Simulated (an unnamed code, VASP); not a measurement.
# Two plane-wave programs on MnS

```
CELL_PARAMETERS angstrom
-2.56896 -2.56896 5.15808
-5.15808 -2.56896 2.56896
-2.56896 -5.15808 2.56896
ATOMIC_POSITIONS crystal
Mn 0.00000 0.00000 0.00000
Mn 0.50000 0.50000 0.50000
S 0.25000 0.25000 0.25000
S 0.75000 0.75000 0.75000
```

Alike in both runs: functional r2SCAN; k mesh 8 × 8 × 8; occupations gaussian, width 0.05 eV; collinear spin.

The unnamed code relaxed the structure, and its values are those at the end. VASP's run is a single point on that final structure, the one shown.

```csv
,VASP,unnamed code
version,VASP 6.6.1,unnamed code
potentials or method,"VASP PAW PBE potentials, release 64 (Mn_pv, S)","scalar-relativistic, plane waves, PAW"
plane-wave cutoff (eV),520,500
valence electrons in the cell,38,42
```

VASP gave:

| Quantity | Value |
| --- | --- |
| gap on the k mesh at the Fermi level (eV) | 1.70 |
| least direct gap on the mesh (eV) | 2.15 |
| pressure (GPa) | -0.1 |
| net moment per atom (μB) | 0.00 |
| size of the moment on the site where the two differ most (μB) | 4.34 |

Question: Estimate the unnamed code's values.

Answer: gap on the k mesh at the Fermi level (eV): 1.70; least direct gap on the mesh (eV): 2.15; pressure (GPa): 0.0; net moment per atom (μB): 0.00; size of the moment on the site where the two differ most (μB): 4.30.

VASP's potentials were made for PBE, not for r2SCAN. Site moments also hang on the region over which each program counts them. VASP's potentials hold 38 valence electrons a cell and the unnamed code's 42, so a difference there can come from the potentials and not from the codes.

Cost of the runs:

|  | unnamed code | VASP |
| --- | --- | --- |
| wall time | 86 s | not given |
| run on | 2 threads | 1 core |
| processor | Arm Neoverse V1 | Intel Xeon 8259CL |
| launch command | `dft run input.yaml --threads 2 --pin off --max-ram 5120MiB --backend cpu --events-out ev --progress --plain --runs-dir out` | `mpirun -np 1 vasp_std > vasp.out` |

Each run was timed once on a host shared with other jobs, which can slow it. The unnamed code's time covers its whole relaxation, of 5 steps. The unnamed code was a development build.
